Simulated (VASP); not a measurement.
# ZnO (P6_3mc) in VASP: notebook

Runs on ZnO. Level: PBE. Tasks: single point, relaxation of cell and atoms.

Program: VASP 6.6.1. These are calculated values, not measurements. Logs are shortened: lines on timing, memory, paths and dates and some standing lists are left out, and cuts for length are marked.

## (1) The cell of the first run

The structure is hexagonal, space group P6_3mc (No. 186). Conventional cell: a = 3.214 Å, b = 3.214 Å, c = 5.390 Å, α = 90.00°, β = 90.00°, γ = 120.00°. Zn (site symmetry 3m) has 4 O at 1.98 to 1.99 Å within 2.6 Å. Within 2.6 Å of O (site symmetry 3m) lie 4 Zn at 1.98 to 1.99 Å.

## (2) Single point, PBE (biaxial strain in the a-b plane: -2.0 %, then relaxed in part)

The input, INCAR:

```
ALGO = Normal
EDIFF = 1E-6
ENCUT = 1340
GGA = PE
GGA_COMPAT = F
ISIF = 2
ISMEAR = 0
LASPH = T
LCHARG = T
LELF = T
LREAL = F
LVHAR = T
LWAVE = F
NBANDS = 26
NELM = 120
PREC = Accurate
SIGMA = 0.02
```

The input, KPOINTS:

```
k-points
0
Gamma
  12 12 6
```

The input, POSCAR:

```
ZnO
1.0
    3.2138029398      0.0000000000      0.0000000000
   -1.6069014699      2.7832349886      0.0000000000
    0.0000000000      0.0000000000      5.3896482901
Zn O
2 2
Direct
    0.6666666667      0.3333333333      0.5053265989
    0.3333333333      0.6666666667      0.0053265989
    0.6666666667      0.3333333333      0.8749834011
    0.3333333333      0.6666666667      0.3749834011
```

Potentials or basis: VASP PAW PBE potentials, release 64 (Zn, O_h).

On the command line:

```sh
cat potpaw_PBE.64/Zn/POTCAR potpaw_PBE.64/O_h/POTCAR > POTCAR
mpirun -np 1 vasp_std > vasp.out
```

OUTCAR:

```text
EDIFF = 1E-6
   ENCUT = 1340
   GGA = PE
   ISIF = 2
   ISMEAR = 0
   LASPH = T
   LREAL = F
   NELM = 120
   PREC = Accurate

 ion  position               nearest neighbor table
   1  0.667  0.333  0.505-   4 1.98   4 1.98   4 1.98   3 1.99
   2  0.333  0.667  0.005-   3 1.98   3 1.98   3 1.98   4 1.99
   3  0.667  0.333  0.875-   2 1.98   2 1.98   2 1.98   1 1.99
   4  0.333  0.667  0.375-   1 1.98   1 1.98   1 1.98   2 1.99

  LATTYP: Found a hexagonal cell.
 ALAT       =     3.2138029398
 C/A-ratio  =     1.6770313523

  Lattice vectors:

 A1 = (   3.2138029398,   0.0000000000,   0.0000000000)
 A2 = (  -1.6069014699,   2.7832349886,   0.0000000000)
 A3 = (   0.0000000000,   0.0000000000,   5.3896482901)

Analysis of symmetry for initial positions (statically):
=====================================================================
 Subroutine PRICEL returns:
 Original cell was already a primitive cell.

 Routine SETGRP: Setting up the symmetry group for a
 hexagonal supercell.

 Subroutine GETGRP returns: Found 12 space group operations
 (whereof  6 operations were pure point group operations)
 out of a pool of 24 trial point group operations.

The static configuration has the point symmetry C_3v.
 The point group associated with its full space group is C_6v.

Analysis of symmetry for dynamics (positions and initial velocities):
=====================================================================
 Subroutine PRICEL returns:
 Original cell was already a primitive cell.

 Routine SETGRP: Setting up the symmetry group for a
 hexagonal supercell.

 Subroutine GETGRP returns: Found 12 space group operations
 (whereof  6 operations were pure point group operations)
 out of a pool of 24 trial point group operations.

The dynamic configuration has the point symmetry C_3v.
 The point group associated with its full space group is C_6v.

 Subroutine INISYM returns: Found 12 space group operations
 (whereof  6 operations are pure point group operations),
 and found     1 'primitive' translations

----------------------------------------------------------------------------------------

[... 91 lines left out ...]
   LNONCOLLINEAR =      F non collinear calculations
   LSORBIT =      F    spin-orbit coupling
   LASPH  =      T    aspherical Exc in radial PAW
   ENCUT  = 1340.0 eV  98.49 Ry    9.92 a.u.   9.59  9.59 16.09*2*pi/ulx,y,z
   NELM   =    120;   NELMIN=  2; NELMDL= -5     # of ELM steps
   EDIFF  = 0.1E-05   stopping-criterion for ELM
   LREAL  =      F    real-space projection
   EDIFFG = 0.1E-04   stopping-criterion for IOM
   NSW    =      0    number of steps for IOM
   IBRION =     -1    ionic relax: 0-MD 1-quasi-New 2-CG
   NFREE  =      0    steps in history (QN), initial steepest desc. (CG)
   ISIF   =      2    stress and relaxation
   ISYM   =      2    0-nonsym 1-usesym 2-fastsym
   POTIM  = 0.5000    time-step for ionic-motion
   TEBEG  =    0.0;   TEEND  =   0.0 temperature during run
   PSTRESS=    0.0 pullay stress
   NELECT =      36.0000    total number of electrons
   NUPDOWN=      -1.0000    fix difference up-down
   EMIN   =  10.00;   EMAX   =-10.00  energy-range for DOS
   EFERMI =   0.00;   METHOD = LEGACY
   ISMEAR =     0;   SIGMA  =   0.02  broadening in eV -4-tet -1-fermi 0-gaus
   EFERMI_NEDOS =   21; number of points for ismear=-14 and -15
   IALGO  =     38    algorithm
   IMIX   =      4    mixing-type and parameters
     AMIX     =   0.40;   BMIX     =  1.00
     AMIX_MAG =   1.60;   BMIX_MAG =  1.00
  volume/ion in A,a.u.               =      12.05        81.33
  Fermi-wavevector in a.u.,A,eV,Ry     =   1.485249  2.806713 30.013954  2.205963
  Thomas-Fermi vector in A             =   2.598684
   LORBIT       =      0    0 simple, 1 ext, 2 COOP (PROOUT), +10 PAW based schemes
   GGA     = PE    functional components
   LHFCALC =     F    Hartree Fock is set to
   AEXX    =    0.0000 exact exchange contribution
   IVDW    =     0    specifies the selected vdW correction
   LEPSILON=     F    determine dielectric tensor
   LRPA    =     F    only Hartree local field effects (RPA)
 non-spin polarized calculation
 Gauss-broadening in eV      SIGMA  =   0.02
  energy-cutoff  :     1340.00
  volume of cell :       48.21
 maximum number of plane-waves:      5426
 NGX is ok and might be reduce to    40

 number of electron      35.9999999 magnetization

 Free energy of the ion-electron system (eV)
  ---------------------------------------------------
  ext. energy  EPLUGINS =         0.00000000
  ---------------------------------------------------
  free energy    TOTEN  =       -17.84220896 eV

  energy without entropy =      -17.84220896  energy(sigma->0) =      -17.84220896

 E-fermi :   1.5997     XC(G=0): -10.8520

 val. band max:        1.4293253920   @ k =   0.0000   0.0000   0.0000
 cond. band min:       2.1323258345   @ k =   0.0000   0.0000   0.0000
 fundamental gap:      0.7030004425
 Fermi energy:         1.5997308451

 k-point     1 :       0.0000    0.0000    0.0000
  band No.  band energies     occupation
      1     -16.5774      2.00000
      2     -15.9248      2.00000
      3      -4.2893      2.00000
      4      -4.2886      2.00000
      5      -4.2023      2.00000
      6      -4.2023      2.00000
[... 685 lines left out ...]
     25      14.7688      0.00000
     26      15.5209      0.00000

 [... further k-points ...]

------------------------ aborting loop because EDIFF is reached ----------------------------------------

  FORCE on cell =-STRESS in cart. coord.  units (eV):
  Direction    XX          YY          ZZ          XY          YZ          ZX
  --------------------------------------------------------------------------------------
  -------------------------------------------------------------------------------------
  Total        1.5605405      1.5605405      0.2416076     -0.0000000      0.0000000      0.0000000
  in kB       51.8628148     51.8628148      8.0295562     -0.0000000      0.0000000      0.0000000
  external PRESSURE =      37.2517286 kB  Pullay stress =       0.0000000 kB

 VOLUME and BASIS-vectors are now :
 -----------------------------------------------------------------------------
  energy-cutoff  :     1340.00
  volume of cell :       48.21
      direct lattice vectors                 reciprocal lattice vectors
     3.213802940  0.000000000  0.000000000     0.311157846  0.179647066  0.000000000
    -1.606901470  2.783234989  0.000000000     0.000000000  0.359294132  0.000000000
     0.000000000  0.000000000  5.389648290     0.000000000  0.000000000  0.185540864

 POSITION                                       TOTAL-FORCE (eV/Angst)
 -----------------------------------------------------------------------------------
      1.60690      0.92774      2.72353         0.000000      0.000000      0.008612
     -0.00000      1.85549      0.02871         0.000000     -0.000000      0.008612
      1.60690      0.92774      4.71585         0.000000      0.000000     -0.008612
     -0.00000      1.85549      2.02103        -0.000000      0.000000     -0.008612
 -----------------------------------------------------------------------------------
    total drift:                               -0.000000      0.000000     -0.000495

  FREE ENERGIE OF THE ION-ELECTRON SYSTEM (eV)
  ---------------------------------------------------
  free  energy   TOTEN  =       -17.8422089615 eV

  energy  without entropy=      -17.8422089615  energy(sigma->0) =      -17.84220896
```

Wall time 5.1 min (1 thread of Intel Xeon Platinum 8259CL at 2.50GHz (Skylake/Cascade Lake), shared host); peak memory 0.53 GiB.

What came out:

```
Free energy            : -17.8422 eV
Pressure               : 3.7 GPa
Largest force          : 0.009 eV/Å
Band gap on the k mesh : 0.70 eV
```

Forces in eV/Å, atoms in the order of the input:
```
Zn   0.000  0.000  0.009
Zn   0.000  0.000  0.009
O    0.000  0.000 -0.009
O    0.000  0.000 -0.009
```

Caveat: the cell differs from its parent crystal (biaxial strain in the a-b plane: -2.0 %, then relaxed in part); the cell stands under pressure; semilocal functionals underestimate gaps, and a narrow one can read as zero.

## (3) Single point, PBE

The input, INCAR:

```
ALGO = Normal
EDIFF = 1E-6
ENCUT = 520
GGA = PE
ISIF = 2
ISMEAR = 0
LASPH = T
LCHARG = F
LREAL = Auto
LWAVE = F
NBANDS = 86
NELM = 100
PREC = Accurate
SIGMA = 0.01
```

The input, KPOINTS:

```
k-points
0
Gamma
  4 4 4
```

The input, POSCAR:

```
ZnO
1.0
    0.0000000000      0.0000000000      5.2932331742
    6.5587815588     -0.0000000001      0.0000000000
   -3.2793907794      5.6800714478      0.0000000000
Zn O
8 8
Direct
    0.5006044116      0.3333333333      0.1666666667
    0.5006044116      0.3333333333      0.6666666667
    0.5006044116      0.8333333333      0.1666666667
    0.5006044116      0.8333333333      0.6666666667
    0.0006044116      0.1666666667      0.3333333333
    0.0006044116      0.1666666667      0.8333333333
    0.0006044116      0.6666666667      0.3333333333
    0.0006044116      0.6666666667      0.8333333333
    0.8797055884      0.3333333333      0.1666666667
    0.8797055884      0.3333333333      0.6666666667
    0.8797055884      0.8333333333      0.1666666667
    0.8797055884      0.8333333333      0.6666666667
    0.3797055884      0.1666666667      0.3333333333
    0.3797055884      0.1666666667      0.8333333333
    0.3797055884      0.6666666667      0.3333333333
    0.3797055884      0.6666666667      0.8333333333
```

Potentials or basis: VASP PAW PBE potentials, release 64 (Zn, O).

On the command line:

```sh
cat potpaw_PBE.64/Zn/POTCAR potpaw_PBE.64/O/POTCAR > POTCAR
mpirun -np 1 vasp_std > vasp.out
```

OUTCAR:

```text
EDIFF = 1E-6
   ENCUT = 520
   GGA = PE
   ISIF = 2
   ISMEAR = 0
   LASPH = T
   LREAL = Auto
   NELM = 100
   PREC = Accurate

 ion  position               nearest neighbor table
   1  0.501  0.333  0.167-  13 2.00  15 2.00  14 2.00   9 2.01
   2  0.501  0.333  0.667-  14 2.00  16 2.00  13 2.00  10 2.01
   3  0.501  0.833  0.167-  15 2.00  13 2.00  16 2.00  11 2.01
   4  0.501  0.833  0.667-  16 2.00  14 2.00  15 2.00  12 2.01
   5  0.001  0.167  0.333-   9 2.00  11 2.00  10 2.00  13 2.01
   6  0.001  0.167  0.833-  10 2.00  12 2.00   9 2.00  14 2.01
[... 8 lines left out ...]
  15  0.380  0.667  0.333-   3 2.00   1 2.00   4 2.00   7 2.01
  16  0.380  0.667  0.833-   4 2.00   2 2.00   3 2.00   8 2.01
[... 7 lines left out ...]
 A1 = (   6.5587815588,  -0.0000000001,   0.0000000000)
 A2 = (  -3.2793907794,   5.6800714478,   0.0000000000)
 A3 = (   0.0000000000,   0.0000000000,   5.2932331742)

Analysis of symmetry for initial positions (statically):
=====================================================================
 Subroutine PRICEL returns following result:

  LATTYP: Found a hexagonal cell.
 ALAT       =     3.2793907794
 C/A-ratio  =     1.6140903998

  Lattice vectors:

 A1 = (   3.2793907794,  -0.0000000000,   0.0000000000)
 A2 = (  -1.6396953897,   2.8400357239,   0.0000000000)
 A3 = (   0.0000000000,   0.0000000000,   5.2932331742)

   4 primitive cells build up your supercell.

 Routine SETGRP: Setting up the symmetry group for a
 hexagonal supercell.

 Subroutine GETGRP returns: Found 12 space group operations
 (whereof  6 operations were pure point group operations)
 out of a pool of 24 trial point group operations.

The static configuration has the point symmetry C_3v.
 The point group associated with its full space group is C_6v.

Analysis of symmetry for dynamics (positions and initial velocities):
=====================================================================
 Subroutine PRICEL returns following result:

  LATTYP: Found a hexagonal cell.
 ALAT       =     3.2793907794
 C/A-ratio  =     1.6140903998

  Lattice vectors:

 A1 = (   3.2793907794,  -0.0000000000,   0.0000000000)
 A2 = (  -1.6396953897,   2.8400357239,   0.0000000000)
 A3 = (   0.0000000000,   0.0000000000,   5.2932331742)

   4 primitive cells build up your supercell.

 Routine SETGRP: Setting up the symmetry group for a
 hexagonal supercell.

 Subroutine GETGRP returns: Found 12 space group operations
 (whereof  6 operations were pure point group operations)
 out of a pool of 24 trial point group operations.

The dynamic configuration has the point symmetry C_3v.
 The point group associated with its full space group is C_6v.

 Subroutine INISYM returns: Found 12 space group operations
 (whereof  6 operations are pure point group operations),
 and found     4 'primitive' translations

----------------------------------------------------------------------------------------

                                     Primitive cell

  volume of cell :      49.2990

  direct lattice vectors                    reciprocal lattice vectors
     3.279390779 -0.000000000  0.000000000     0.304934687  0.176054123  0.000000000
[... 53 lines left out ...]
  0.000000  0.500000  0.000000      3.000000
  0.250000  0.500000  0.000000      6.000000
  0.500000  0.500000  0.000000      3.000000
  0.000000  0.250000  0.250000      6.000000
  0.250000  0.250000  0.250000     12.000000
  0.500000  0.250000  0.250000      6.000000
   k-points           NKPTS =     12   k-points in BZ     NKDIM =     12   number of bands    NBANDS=     86
   number of dos      NEDOS =    301   number of ions     NIONS =     16
   total plane-waves  NPLWV = 100000
   dimension x,y,z NGX =    40 NGY =   50 NGZ =   50
   dimension x,y,z NGXF=    80 NGYF=  100 NGZF=  100
   ions per type =               8   8
   NGX,Y,Z   is equivalent  to a cutoff of  12.56, 12.67, 12.67 a.u.
   NGXF,Y,Z  is equivalent  to a cutoff of  25.13, 25.35, 25.35 a.u.
 SYSTEM =  unknown system
   PREC   = accura    normal or accurate (medium, high low for compatibility)
   ISTART =      0    job   : 0-new  1-cont  2-samecut
   ICHARG =      2    charge: 1-file 2-atom 10-const
   ISPIN  =      1    spin polarized calculation?
   LNONCOLLINEAR =      F non collinear calculations
   LSORBIT =      F    spin-orbit coupling
   LASPH  =      T    aspherical Exc in radial PAW
   ENCUT  =  520.0 eV  38.22 Ry    6.18 a.u.   9.84 12.19 12.19*2*pi/ulx,y,z
   NELM   =    100;   NELMIN=  2; NELMDL= -5     # of ELM steps
   EDIFF  = 0.1E-05   stopping-criterion for ELM
   LREAL  =      T    real-space projection
   EDIFFG = 0.1E-04   stopping-criterion for IOM
   NSW    =      0    number of steps for IOM
   IBRION =     -1    ionic relax: 0-MD 1-quasi-New 2-CG
   NFREE  =      0    steps in history (QN), initial steepest desc. (CG)
   ISIF   =      2    stress and relaxation
   ISYM   =      2    0-nonsym 1-usesym 2-fastsym
   POTIM  = 0.5000    time-step for ionic-motion
   TEBEG  =    0.0;   TEEND  =   0.0 temperature during run
   PSTRESS=    0.0 pullay stress
   NELECT =     144.0000    total number of electrons
   NUPDOWN=      -1.0000    fix difference up-down
   EMIN   =  10.00;   EMAX   =-10.00  energy-range for DOS
   EFERMI =   0.00;   METHOD = LEGACY
   ISMEAR =     0;   SIGMA  =   0.01  broadening in eV -4-tet -1-fermi 0-gaus
   EFERMI_NEDOS =   21; number of points for ismear=-14 and -15
   IALGO  =     38    algorithm
   IMIX   =      4    mixing-type and parameters
     AMIX     =   0.40;   BMIX     =  1.00
     AMIX_MAG =   1.60;   BMIX_MAG =  1.00
  volume/ion in A,a.u.               =      12.32        83.17
  Fermi-wavevector in a.u.,A,eV,Ry     =   1.474222  2.785876 29.569972  2.173332
  Thomas-Fermi vector in A             =   2.589020
   LORBIT       =      0    0 simple, 1 ext, 2 COOP (PROOUT), +10 PAW based schemes
   GGA     = PE    functional components
   LHFCALC =     F    Hartree Fock is set to
   AEXX    =    0.0000 exact exchange contribution
   IVDW    =     0    specifies the selected vdW correction
   LEPSILON=     F    determine dielectric tensor
   LRPA    =     F    only Hartree local field effects (RPA)
 non-spin polarized calculation
 Gauss-broadening in eV      SIGMA  =   0.01
  energy-cutoff  :      520.00
  volume of cell :      197.20
 maximum number of plane-waves:      5354
 NGX is ok and might be reduce to    40

 number of electron     144.0000121 magnetization

 Free energy of the ion-electron system (eV)
  ---------------------------------------------------
  ext. energy  EPLUGINS =         0.00000000
  ---------------------------------------------------
  free energy    TOTEN  =       -71.44697835 eV

  energy without entropy =      -71.44697835  energy(sigma->0) =      -71.44697835

 E-fermi :   0.9445     XC(G=0): -10.7256

 val. band max:        0.8966626768   @ k =   0.0000   0.0000   0.0000
 cond. band min:       1.6239550927   @ k =   0.0000   0.0000   0.0000
 fundamental gap:      0.7272924159
 Fermi energy:         0.9445067654

 k-point     1 :       0.0000    0.0000    0.0000
  band No.  band energies     occupation
      1     -16.9223      2.00000
      2     -16.2854      2.00000
      3     -16.2854      2.00000
      4     -16.2854      2.00000
      5     -16.2547      2.00000
      6     -16.0809      2.00000
[... 1033 lines left out ...]
     83       9.8149      0.00000
     84       9.8149      0.00000
 [bands above 84 left out]

------------------------ aborting loop because EDIFF is reached ----------------------------------------

  FORCE on cell =-STRESS in cart. coord.  units (eV):
  Direction    XX          YY          ZZ          XY          YZ          ZX
  --------------------------------------------------------------------------------------
  -------------------------------------------------------------------------------------
  Total        1.1152413      1.1152413      1.1034895     -0.0000000      0.0000000      0.0000000
  in kB        9.0611104      9.0611104      8.9656296     -0.0000000      0.0000000      0.0000000
  external PRESSURE =       9.0292835 kB  Pullay stress =       0.0000000 kB

 VOLUME and BASIS-vectors are now :
 -----------------------------------------------------------------------------
  energy-cutoff  :      520.00
  volume of cell :      197.20
      direct lattice vectors                 reciprocal lattice vectors
     0.000000000  0.000000000  5.293233174     0.000000000  0.000000000  0.188920451
     6.558781559 -0.000000000  0.000000000     0.152467343  0.088027062  0.000000000
    -3.279390779  5.680071448  0.000000000     0.000000000  0.176054123  0.000000000

 POSITION                                       TOTAL-FORCE (eV/Angst)
 -----------------------------------------------------------------------------------
      1.63970      0.94668      2.64982        -0.000000      0.000000      0.000444
     -0.00000      3.78671      2.64982        -0.000000     -0.000000      0.000444
      4.91909      0.94668      2.64982        -0.000000      0.000000      0.000444
      3.27939      3.78671      2.64982        -0.000000     -0.000000      0.000444
      0.00000      1.89336      0.00320         0.000000      0.000000      0.000444
     -1.63970      4.73339      0.00320         0.000000      0.000000      0.000444
[... 8 lines left out ...]
      3.27939      1.89336      2.00987        -0.000000     -0.000000     -0.000444
      1.63970      4.73339      2.00987        -0.000000      0.000000     -0.000444
 -----------------------------------------------------------------------------------
    total drift:                               -0.000046      0.000078     -0.009771

  FREE ENERGIE OF THE ION-ELECTRON SYSTEM (eV)
  ---------------------------------------------------
  free  energy   TOTEN  =       -71.4469783501 eV

  energy  without entropy=      -71.4469783501  energy(sigma->0) =      -71.44697835
```

It took 12 min on 1 thread of Intel Xeon Platinum 8375C at 2.90GHz (Ice Lake), shared host; peak memory 0.37 GiB.

Results:

* Free energy: -71.4470 eV
* Pressure: 0.9 GPa
* Band gap on the k mesh: 0.73 eV

Levels at points of the mesh, in eV from the valence-band top:
```
           k point  band 68  band 69  band 70  band 71  band 72  band 73  band 74  band 75  band 76  band 77
(0.00, 0.00, 0.00)    -0.75    -0.75    -0.08     0.00     0.00     0.73     5.09     5.62     5.62     5.62
(0.50, 0.00, 0.00)    -1.32    -0.37    -0.37    -0.37    -0.37     3.36     3.36     5.64     5.64     5.64
(0.00, 0.50, 0.00)    -1.18    -0.48    -0.48    -0.38    -0.38     3.17     3.17     5.73     5.73     6.85
(0.50, 0.50, 0.00)    -1.22    -0.89    -0.89    -0.89    -0.89     4.67     4.67     4.67     4.67     6.35
```

Caveat: semilocal functionals underestimate gaps, and a narrow one can read as zero.

(Continued in part 2 of 2.)
